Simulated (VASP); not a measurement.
# Mg3Si2O9 (P31m) in VASP: notebook, part 2 of 2

VASP 6.6.1. Earlier steps stand in the parts before.

### Step 3. Electric field gradients, r2SCAN

POSCAR reads:

```
Mg3Si2O9
1.0
    5.3329984938      0.0000000000      0.0000000000
   -2.6664992469      4.6185121740      0.0000000000
    0.0000000000      0.0000000000      7.3240000000
Mg Si O
3 2 9
Direct
    0.3671327228      0.0000000000      0.4601058201
    0.0000000000      0.3671327228      0.4601058201
    0.6328672772      0.6328672772      0.4601058201
    0.3333333333      0.6666666667      0.0639524390
    0.6666666667      0.3333333333      0.0639524390
    0.3333333333      0.6666666667      0.2882769461
    0.6666666667      0.3333333333      0.2882769461
    0.5000868883      0.0000000000      0.9886248850
    0.0000000000      0.5000868883      0.9886248850
    0.4999131117      0.4999131117      0.9886248850
    0.6991823601      0.0000000000      0.5788817778
    0.0000000000      0.6991823601      0.5788817778
    0.3008176399      0.3008176399      0.5788817778
    0.0000000000      0.0000000000      0.3763037811
```

INCAR.step1 reads:

```
SYSTEM = Mg3Si2O9
ALGO     = Normal         ! electronic algorithm
EDIFF    = 1E-4           ! SCF threshold, eV
ENCUT    = 520            ! plane-wave cutoff, eV
GGA      = PE             ! functional
ISMEAR   = -1             ! smearing method
LASPH    = .True.         ! aspherical terms in the spheres
LCHARG   = .False.        ! write CHGCAR
LREAL    = .False.        ! projectors in reciprocal space
LWAVE    = .True.         ! write WAVECAR
NBANDS   = 47             ! bands
NELM     = 100            ! most SCF steps
PREC     = Accurate       ! precision mode
SIGMA    = 0.05           ! smearing width, eV
```

INCAR.step2 reads:

```
SYSTEM = Mg3Si2O9
ALGO     = Normal         ! electronic algorithm
EDIFF    = 1E-8           ! SCF threshold, eV
ENCUT    = 520            ! plane-wave cutoff, eV
ISIF     = 2              ! what is computed and relaxed
ISMEAR   = -1             ! smearing method
ISTART   = 1            
LASPH    = .True.         ! aspherical terms in the spheres
LCHARG   = .False.        ! write CHGCAR
LEFG     = .True.       
LMIXTAU  = .True.       
LREAL    = .False.        ! projectors in reciprocal space
LWAVE    = .False.        ! write WAVECAR
METAGGA  = R2SCAN         ! meta-GGA
NBANDS   = 47             ! bands
NELM     = 100            ! most SCF steps
PREC     = Accurate       ! precision mode
SIGMA    = 0.05           ! smearing width, eV
```

KPOINTS reads:

```
k-points
0
Gamma
  7 7 5
  0 0 0
```

Potentials or basis: VASP PAW PBE potentials, release 64 (Mg, Si, O).

Run with:

```bash
> cat potpaw_PBE.64/Mg/POTCAR potpaw_PBE.64/Si/POTCAR potpaw_PBE.64/O/POTCAR > POTCAR
> cp INCAR.step1 INCAR
> mpirun -np 1 vasp_std > vasp.out
> cp INCAR.step2 INCAR
> mpirun -np 1 vasp_std > vasp.out
```

OUTCAR:

```text
SYSTEM = Mg3Si2O9
   EDIFF = 1E-8
   ENCUT = 520
   ISIF = 2
   ISMEAR = -1
   ISTART = 1
   LASPH = .True.
   LREAL = .False.
   METAGGA = R2SCAN
   NELM = 100
   PREC = Accurate

 ion  position               nearest neighbor table
   1  0.367  0.000  0.460-  11 1.97  12 2.01  13 2.01  14 2.05   6 2.11   7 2.11   2 2.94   3 2.94
                             3 2.94   2 2.94   4 3.36   5 3.36   2 3.39   3 3.39
   2  0.000  0.367  0.460-  12 1.97  13 2.01  11 2.01  14 2.05   7 2.11   6 2.11   3 2.94   3 2.94
                             1 2.94   1 2.94   5 3.36   4 3.36   1 3.39   3 3.39
   3  0.633  0.633  0.460-  13 1.97  12 2.01  11 2.01  14 2.05   6 2.11   7 2.11   2 2.94   2 2.94
                             1 2.94   1 2.94   4 3.36   5 3.36   1 3.39   2 3.39
   4  0.333  0.667  0.064-   9 1.64   8 1.64  10 1.64   6 1.64   5 3.08   5 3.08   5 3.08   1 3.36
                             2 3.36   3 3.36
   5  0.667  0.333  0.064-   9 1.64   8 1.64  10 1.64   7 1.64   4 3.08   4 3.08   4 3.08   2 3.36
                             1 3.36   3 3.36
   6  0.333  0.667  0.288-   4 1.64   1 2.11   2 2.11   3 2.11
   7  0.667  0.333  0.288-   5 1.64   2 2.11   1 2.11   3 2.11
   8  0.500  0.000  0.989-   5 1.64   4 1.64
   9  0.000  0.500  0.989-   4 1.64   5 1.64
  10  0.500  0.500  0.989-   5 1.64   4 1.64
  11  0.699  0.000  0.579-   1 1.97   2 2.01   3 2.01
  12  0.000  0.699  0.579-   2 1.97   3 2.01   1 2.01
  13  0.301  0.301  0.579-   3 1.97   2 2.01   1 2.01
  14  0.000  0.000  0.376-   1 2.05   2 2.05   3 2.05

  LATTYP: Found a hexagonal cell.
 ALAT       =     5.3329984938
 C/A-ratio  =     1.3733362214

  Lattice vectors:

 A1 = (   5.3329984938,   0.0000000000,   0.0000000000)
 A2 = (  -2.6664992469,   4.6185121740,   0.0000000000)
 A3 = (   0.0000000000,   0.0000000000,   7.3240000000)

Analysis of symmetry for initial positions (statically):
=====================================================================
 Subroutine PRICEL returns:
 Original cell was already a primitive cell.

 Routine SETGRP: Setting up the symmetry group for a
 hexagonal supercell.

 Subroutine GETGRP returns: Found  6 space group operations
 (whereof  6 operations were pure point group operations)
 out of a pool of 24 trial point group operations.

The static configuration has the point symmetry C_3v.

Analysis of symmetry for dynamics (positions and initial velocities):
=====================================================================
 Subroutine PRICEL returns:
 Original cell was already a primitive cell.

 Routine SETGRP: Setting up the symmetry group for a
 hexagonal supercell.

 Subroutine GETGRP returns: Found  6 space group operations
 (whereof  6 operations were pure point group operations)
 out of a pool of 24 trial point group operations.

The dynamic configuration has the point symmetry C_3v.

 Subroutine INISYM returns: Found  6 space group operations
 (whereof  6 operations are pure point group operations),
 and found     1 'primitive' translations

----------------------------------------------------------------------------------------

[... 1353 lines left out ...]
  Direction    XX          YY          ZZ          XY          YZ          ZX
  --------------------------------------------------------------------------------------
  -------------------------------------------------------------------------------------
  Total        0.2487492      0.2487492     -5.1854578      0.0000000      0.0000000     -0.0000000
  in kB        2.2092780      2.2092780    -46.0548951      0.0000000      0.0000000     -0.0000000
  external PRESSURE =     -13.8787797 kB  Pullay stress =       0.0000000 kB

 VOLUME and BASIS-vectors are now :
 -----------------------------------------------------------------------------
  energy-cutoff  :      520.00
  volume of cell :      180.39
      direct lattice vectors                 reciprocal lattice vectors
     5.332998494  0.000000000  0.000000000     0.187511772  0.108259972  0.000000000
    -2.666499247  4.618512174  0.000000000     0.000000000  0.216519945  0.000000000
     0.000000000  0.000000000  7.324000000     0.000000000  0.000000000  0.136537411

 POSITION                                       TOTAL-FORCE (eV/Angst)
 -----------------------------------------------------------------------------------
      1.95792      0.00000      3.36982        -0.038052      0.000000     -0.060592
     -0.97896      1.69561      3.36982         0.019026     -0.032954     -0.060592
      1.68754      2.92291      3.36982         0.019026      0.032954     -0.060592
     -0.00000      3.07901      0.46839         0.000000      0.000000     -0.123098
      2.66650      1.53950      0.46839         0.000000      0.000000     -0.123098
     -0.00000      3.07901      2.11134         0.000000      0.000000     -0.095663
      2.66650      1.53950      2.11134         0.000000      0.000000     -0.095663
      2.66696      0.00000      7.24069        -0.010672      0.000000      0.342564
     -1.33348      2.30966      7.24069         0.005336     -0.009242      0.342564
      1.33302      2.30885      7.24069         0.005336      0.009242      0.342564
      3.72874      0.00000      4.23973         0.060974      0.000000     -0.224435
     -1.86437      3.22918      4.23973        -0.030487      0.052805     -0.224435
      0.80213      1.38933      4.23973        -0.030487     -0.052805     -0.224435
      0.00000      0.00000      2.75605         0.000000      0.000000      0.264908
 -----------------------------------------------------------------------------------
    total drift:                               -0.000015     -0.000027     -0.001958

  FREE ENERGIE OF THE ION-ELECTRON SYSTEM (eV)
  ---------------------------------------------------
  free  energy   TOTEN  =      -113.0022056470 eV

  energy  without entropy=     -112.8635007419  energy(sigma->0) =     -112.93285319

 Electric field gradients (V/A^2)
---------------------------------------------------------------------
 ion       V_xx      V_yy      V_zz      V_xy      V_xz      V_yz
---------------------------------------------------------------------
   1     -15.061     0.855    14.207    -0.000     0.516     0.000
   2      -3.124   -11.082    14.207     6.892    -0.258     0.447
   3      -3.124   -11.082    14.207    -6.892    -0.258    -0.446
   4      -1.741    -1.740     3.481     0.000     0.000    -0.000
   5      -1.741    -1.740     3.481     0.000    -0.000     0.000
   6     -24.342   -24.344    48.686    -0.002     0.000    -0.000
   7     -24.342   -24.344    48.686    -0.002    -0.000     0.000
   8     -57.722    89.585   -31.863    -0.002    -1.671     0.000
   9      52.760   -20.898   -31.863    63.785     0.835    -1.447
  10      52.760   -20.897   -31.863   -63.788     0.835     1.447
  11      12.123  -114.750   102.627    -0.003  -210.514    -0.000
  12     -83.029   -19.598   102.627   -54.939   105.257  -182.310
  13     -83.029   -19.597   102.627    54.933   105.257   182.310
  14     -77.109   -77.112   154.221    -0.003     0.000     0.000
---------------------------------------------------------------------

 Electric field gradients after diagonalization (V/A^2)
 (convention: |V_zz| > |V_xx| > |V_yy|)
----------------------------------------------------------------------
 ion       V_xx      V_yy      V_zz     asymmetry (V_yy - V_xx)/ V_zz
----------------------------------------------------------------------
   1      14.216     0.855   -15.070       0.887
   2      14.216     0.855   -15.070       0.887
   3      14.216     0.855   -15.070       0.887
   4      -1.741    -1.740     3.481       0.000
   5      -1.741    -1.740     3.481       0.000
   6     -24.345   -24.341    48.686       0.000
   7     -24.345   -24.341    48.686       0.000
   8     -57.830   -31.755    89.585       0.291
   9     -57.830   -31.755    89.585       0.291
  10     -57.832   -31.756    89.588       0.291
  11    -157.947  -114.750   272.697       0.158
  12    -157.947  -114.750   272.697       0.158
  13    -157.950  -114.745   272.695       0.158
  14     -77.114   -77.107   154.221       0.000
----------------------------------------------------------------------

           NMR quadrupolar parameters

 Cq : quadrupolar parameter    Cq=e*Q*V_zz/h
 eta: asymmetry parameters     (V_yy - V_xx)/ V_zz
 Q  : nuclear electric quadrupole moment in mb (millibarn)
----------------------------------------------------------------------
 ion       Cq(MHz)       eta       Q (mb)
----------------------------------------------------------------------
   1      -0.036       0.887       1.000
   2      -0.036       0.887       1.000
   3      -0.036       0.887       1.000
   4       0.008       0.000       1.000
   5       0.008       0.000       1.000
   6       0.118       0.000       1.000
   7       0.118       0.000       1.000
   8       0.217       0.291       1.000
   9       0.217       0.291       1.000
  10       0.217       0.291       1.000
  11       0.659       0.158       1.000
  12       0.659       0.158       1.000
  13       0.659       0.158       1.000
  14       0.373       0.000       1.000
----------------------------------------------------------------------
```

Wall time 22 min (1 thread of Intel Xeon Platinum 8488C (Sapphire Rapids), shared host); peak memory 0.45 GiB.

Results:

- Free energy: -113.0022 eV
- Pressure: -1.4 GPa
- Largest force: 0.343 eV/Å
- Band gap on the k mesh: zero (band 34 reaches 0.13 eV, above the bottom of band 35 at 0.08 eV)

Forces in eV/Å, atoms in the order of the input:
```
Mg  -0.038  0.000 -0.061
Mg   0.019 -0.033 -0.061
Mg   0.019  0.033 -0.061
Si   0.000  0.000 -0.123
Si   0.000  0.000 -0.123
O    0.000  0.000 -0.096
O    0.000  0.000 -0.096
O   -0.011  0.000  0.343
O    0.005 -0.009  0.343
O    0.005  0.009  0.343
O    0.061  0.000 -0.224
O   -0.030  0.053 -0.224
O   -0.030 -0.053 -0.224
O    0.000  0.000  0.265
```

Levels at points of the mesh, in eV from the Fermi level:
```tsv
k point	band 32	band 33	band 34	band 35	band 36	band 37
(0.00, 0.00, 0.00)	-0.34	-0.34	0.04	0.07	0.07	5.95
```

Electric field gradients, principal values (V/Å²):
| atom | least | middle | greatest (by size) |
| --- | --- | --- | --- |
| 1 Mg | 0.855 | 14.216 | -15.070 |
| 2 Mg | 0.855 | 14.216 | -15.070 |
| 3 Mg | 0.855 | 14.216 | -15.070 |
| 4 Si | -1.740 | -1.741 | 3.481 |
| 5 Si | -1.740 | -1.741 | 3.481 |
| 6 O | -24.341 | -24.345 | 48.686 |
| 7 O | -24.341 | -24.345 | 48.686 |
| 8 O | -31.755 | -57.830 | 89.585 |
| 9 O | -31.755 | -57.830 | 89.585 |
| 10 O | -31.756 | -57.832 | 89.588 |
| 11 O | -114.750 | -157.947 | 272.697 |
| 12 O | -114.750 | -157.947 | 272.697 |
| 13 O | -114.745 | -157.950 | 272.695 |
| 14 O | -77.107 | -77.114 | 154.221 |

Caveat: without QUAD_EFG the Cq values of the log hold for a quadrupole moment of 1 mb, not for the nuclei; the PAW data sets were made with another functional, which shifts forces and pressure a little.
